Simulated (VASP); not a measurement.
# BN (P6_3mc) in VASP: a series of runs, part 2 of 2

VASP 6.6.1. The steps go on from the part before.

### 3 Single point, LDA

Input file INCAR:

```
SYSTEM = BN
ALGO = Normal ; EDIFF = 1E-6
ENCUT = 600 ; GGA_COMPAT = .FALSE.
ISIF = 2 ; ISMEAR = 0
LASPH = .TRUE. ; LCHARG = .TRUE.
LELF = .TRUE. ; LREAL = .FALSE.
LVHAR = .TRUE. ; LWAVE = .FALSE.
NBANDS = 16 ; NELM = 120
PREC = Accurate ; SIGMA = 0.05
```

Input file KPOINTS:

```
k-points
0
G
  12 12 6
  0 0 0
```

Input file POSCAR:

```
BN
1.0
    2.5233274279      0.0000000000      0.0000000000
   -1.2616637140      2.1852656546      0.0000000000
    0.0000000000      0.0000000000      4.1752150364
B N
2 2
Direct
    0.6666666667      0.3333333333      0.9907271577
    0.3333333333      0.6666666667      0.4907271577
    0.6666666667      0.3333333333      0.6252912690
    0.3333333333      0.6666666667      0.1252912690
```

Potentials or basis: VASP PAW LDA potentials, release 64 (B, N).

Run with:

```sh
cat potpaw_LDA.64/B/POTCAR potpaw_LDA.64/N/POTCAR > POTCAR
mpirun -np 1 vasp_std > vasp.out
```

OUTCAR:

```text
SYSTEM = BN
   EDIFF = 1E-6
   ENCUT = 600
   ISIF = 2
   ISMEAR = 0
   LASPH = .TRUE.
   LREAL = .FALSE.
   NELM = 120
   PREC = Accurate

 ion  position               nearest neighbor table
   1  0.667  0.333  0.991-   3 1.53   4 1.56   4 1.56   4 1.56
   2  0.333  0.667  0.491-   4 1.53   3 1.56   3 1.56   3 1.56
   3  0.667  0.333  0.625-   1 1.53   2 1.56   2 1.56   2 1.56
   4  0.333  0.667  0.125-   2 1.53   1 1.56   1 1.56   1 1.56

  LATTYP: Found a hexagonal cell.
 ALAT       =     2.5233274279
 C/A-ratio  =     1.6546465553

  Lattice vectors:

 A1 = (   2.5233274279,   0.0000000000,   0.0000000000)
 A2 = (  -1.2616637140,   2.1852656546,   0.0000000000)
 A3 = (   0.0000000000,   0.0000000000,   4.1752150364)

Analysis of symmetry for initial positions (statically):
=====================================================================
 Subroutine PRICEL returns:
 Original cell was already a primitive cell.

 Routine SETGRP: Setting up the symmetry group for a
 hexagonal supercell.

 Subroutine GETGRP returns: Found 12 space group operations
 (whereof  6 operations were pure point group operations)
[... 174 lines left out ...]
 fundamental gap:      4.3031624675
 Fermi energy:         8.3368014268

 k-point     1 :       0.0000    0.0000    0.0000
  band No.  band energies     occupation
      1     -12.6642      2.00000
      2      -8.3521      2.00000
      3      -3.4005      2.00000
      4       5.7818      2.00000
      5       5.7818      2.00000
      6       7.1734      2.00000
[... 433 lines left out ...]
      3      -1.1719      2.00000
      4       0.3067      2.00000
      5       1.9320      2.00000
      6       3.5546      2.00000
[... 8 lines left out ...]
     15      23.9214      0.00000
     16      24.5424      0.00000

 [... further k-points ...]

------------------------ aborting loop because EDIFF is reached ----------------------------------------

  FORCE on cell =-STRESS in cart. coord.  units (eV):
  Direction    XX          YY          ZZ          XY          YZ          ZX
  --------------------------------------------------------------------------------------
  -------------------------------------------------------------------------------------
  Total       -0.0211051     -0.0211051      0.3567860      0.0000000      0.0000000      0.0000000
  in kB       -1.4687305     -1.4687305     24.8291400      0.0000000      0.0000000      0.0000000
  external PRESSURE =       7.2972263 kB  Pullay stress =       0.0000000 kB

 VOLUME and BASIS-vectors are now :
 -----------------------------------------------------------------------------
  energy-cutoff  :      600.00
  volume of cell :       23.02
      direct lattice vectors                 reciprocal lattice vectors
     2.523327428  0.000000000  0.000000000     0.396302116  0.228805134  0.000000000
    -1.261663714  2.185265655  0.000000000     0.000000000  0.457610267  0.000000000
     0.000000000  0.000000000  4.175215036     0.000000000  0.000000000  0.239508622

 POSITION                                       TOTAL-FORCE (eV/Angst)
 -----------------------------------------------------------------------------------
      1.26166      0.72842      4.13650         0.000000      0.000000      1.003541
     -0.00000      1.45684      2.04889        -0.000000      0.000000      1.003541
      1.26166      0.72842      2.61073        -0.000000      0.000000     -1.003541
     -0.00000      1.45684      0.52312         0.000000     -0.000000     -1.003541
 -----------------------------------------------------------------------------------
    total drift:                               -0.000000     -0.000000      0.000337

  FREE ENERGIE OF THE ION-ELECTRON SYSTEM (eV)
  ---------------------------------------------------
  free  energy   TOTEN  =       -38.7240080708 eV

  energy  without entropy=      -38.7240080708  energy(sigma->0) =      -38.72400807
```

stdout:

```text
POSCAR found type information on POSCAR B N
 POSCAR found :  2 types and       4 ions
 scaLAPACK will be used
 LDA part: xc-table for (Slater(with rela. corr.)+CA(PZ))
 , standard interpolation
 POSCAR, INCAR and KPOINTS ok, starting setup
 FFT: planning ... GRIDC
 FFT: planning ... GRID_SOFT
 FFT: planning ... GRID
 WAVECAR not read
 entering main loop
```

It took 20 s on 1 thread of Intel Xeon 8481C, shared host; peak memory 0.14 GiB.

Results:

| Property | Result |
| --- | --- |
| Free energy | -38.7240 eV |
| Pressure | 0.7 GPa |
| Largest force | 1.004 eV/Å |
| Band gap on the k mesh | 4.30 eV (least direct gap 7.98 eV) |

Forces on the atoms (eV/Å):
```
B    0.000  0.000  1.004
B    0.000  0.000  1.004
N    0.000  0.000 -1.004
N    0.000  0.000 -1.004
```

Stress tensor (GPa, compression positive):
```
-0.15  0.00  0.00
 0.00 -0.15  0.00
 0.00  0.00  2.48
```

Caveat: forces of over 1 eV/Å act on the atoms, so gaps and moduli don't describe the material at rest.

### 4 Single point, LDA

Input file INCAR:

```
PREC     = Accurate       # precision mode
ENCUT    = 600            # plane-wave cutoff, eV
EDIFF    = 1E-6           # SCF threshold, eV
ISMEAR   = 0              # smearing method
SIGMA    = 0.05           # smearing width, eV
LREAL    = False          # projectors in reciprocal space
LASPH    = True           # aspherical terms in the spheres
NELM     = 120            # most SCF steps
ALGO     = Normal         # electronic algorithm
ISIF     = 2              # what is computed and relaxed
LWAVE    = False          # write WAVECAR
LCHARG   = True           # write CHGCAR
GGA      = CA             # functional
LELF     = True           # ELF
LVHAR    = True         
NBANDS   = 16             # bands
GGA_COMPAT= False
```

Input file KPOINTS:

```
regular mesh
0
Gamma
  12 12 6
```

Input file POSCAR:

```
BN
1.0
    2.4084870044      0.0000000000      0.0000000000
   -1.2042435022      2.0858109305      0.0000000000
    0.0000000000      0.0000000000      4.5828690719
B N
2 2
Direct
    0.6666666667      0.3333333333      1.0266534510
    0.3333333333      0.6666666667      0.5266534510
    0.6666666667      0.3333333333      0.6252912690
    0.3333333333      0.6666666667      0.1252912690
```

Potentials or basis: VASP PAW LDA potentials, release 64 (B, N).

Run with:

```sh
cat potpaw_LDA.64/B/POTCAR potpaw_LDA.64/N/POTCAR > POTCAR
mpirun -np 1 vasp_std > vasp.out
```

OUTCAR:

```text
PREC = Accurate
   ENCUT = 600
   EDIFF = 1E-6
   ISMEAR = 0
   LREAL = False
   LASPH = True
   NELM = 120
   ISIF = 2
   GGA = CA

 ion  position               nearest neighbor table
   1  0.667  0.333  0.027-   4 1.46   4 1.46   4 1.46   3 1.84
   2  0.333  0.667  0.527-   3 1.46   3 1.46   3 1.46   4 1.84
   3  0.667  0.333  0.625-   2 1.46   2 1.46   2 1.46   1 1.84
   4  0.333  0.667  0.125-   1 1.46   1 1.46   1 1.46   2 1.84

  LATTYP: Found a hexagonal cell.
[... 657 lines left out ...]
  FORCE on cell =-STRESS in cart. coord.  units (eV):
  Direction    XX          YY          ZZ          XY          YZ          ZX
  --------------------------------------------------------------------------------------
  -------------------------------------------------------------------------------------
  Total        8.6381322      8.6381322     -6.3704915      0.0000000      0.0000000      0.0000000
  in kB      601.1373800    601.1373800   -443.3296974      0.0000000      0.0000000      0.0000000
  external PRESSURE =     252.9816875 kB  Pullay stress =       0.0000000 kB

 VOLUME and BASIS-vectors are now :
 -----------------------------------------------------------------------------
  energy-cutoff  :      600.00
  volume of cell :       23.02
      direct lattice vectors                 reciprocal lattice vectors
     2.408487004  0.000000000  0.000000000     0.415198420  0.239714920  0.000000000
    -1.204243502  2.085810931  0.000000000     0.000000000  0.479429840  0.000000000
     0.000000000  0.000000000  4.582869072     0.000000000  0.000000000  0.218203921

 POSITION                                       TOTAL-FORCE (eV/Angst)
 -----------------------------------------------------------------------------------
      1.20424      0.69527      0.12215        -0.000000     -0.000000     -0.724687
     -0.00000      1.39054      2.41358        -0.000000     -0.000000     -0.724687
      1.20424      0.69527      2.86563         0.000000     -0.000000      0.724687
     -0.00000      1.39054      0.57419        -0.000000      0.000000      0.724687
 -----------------------------------------------------------------------------------
    total drift:                               -0.000000     -0.000000      0.000728

  FREE ENERGIE OF THE ION-ELECTRON SYSTEM (eV)
  ---------------------------------------------------
  free  energy   TOTEN  =       -37.7983170604 eV

  energy  without entropy=      -37.7983170604  energy(sigma->0) =      -37.79831706
```

stdout:

```text
POSCAR found type information on POSCAR B N
 POSCAR found :  2 types and       4 ions
 scaLAPACK will be used
 LDA part: xc-table for (Slater(with rela. corr.)+CA(PZ))
 , standard interpolation
 POSCAR, INCAR and KPOINTS ok, starting setup
 FFT: planning ... GRIDC
 FFT: planning ... GRID_SOFT
 FFT: planning ... GRID
 WAVECAR not read
 entering main loop
```

It took 29 s on 1 thread of Intel Xeon 8481C, shared host; peak memory 0.14 GiB.

Results:

```
Free energy            : -37.7983 eV
Pressure               : 25.3 GPa
Largest force          : 0.725 eV/Å
Band gap on the k mesh : 4.67 eV (least direct gap 4.79 eV)
```

Forces in eV/Å, atoms in the order of the input:
```
B    0.000  0.000 -0.725
B    0.000  0.000 -0.725
N    0.000  0.000  0.725
N    0.000  0.000  0.725
```

Stress tensor (GPa, compression positive):
```
 60.11   0.00   0.00
  0.00  60.11   0.00
  0.00   0.00 -44.33
```

Caveat: the stress differs along the axes, from -44 to 60 GPa. A k mesh can miss the band edges.

### 5 The runs side by side

| cell | gap on the mesh (eV) | pressure (GPa) | largest force (eV/Å) |
| --- | --- | --- | --- |
| a = 2.567, b = 2.567, c = 4.035 Å, angles 90.0, 90.0, 120.0°, 4 atoms, atomic positions A | 5.19 | 2.6 | 2.23 |
| a = 2.523, b = 2.523, c = 4.175 Å, angles 90.0, 90.0, 120.0°, 4 atoms, atomic positions B | 4.30 | 0.7 | 1.00 |
| a = 2.408, b = 2.408, c = 4.583 Å, angles 90.0, 90.0, 120.0°, 4 atoms, atomic positions A | 4.67 | 25.3 | 0.72 |

Alike in all rows: task single point; level LDA; potentials or basis VASP PAW LDA potentials, release 64 (B, N); no spin polarisation; k mesh 12 × 12 × 6; cutoff (eV) 600; smearing gaussian 0.05 eV.

Caveats: forces of over 1 eV/Å act on the atoms, so gaps and moduli don't describe the material at rest (at least some runs); the stress differs along the axes, from -12 to 33 GPa (at least some runs); the stress differs along the axes, from -44 to 60 GPa (at least some runs).

Total energies depend on the potentials used, so only differences within one code and one set of settings carry meaning.
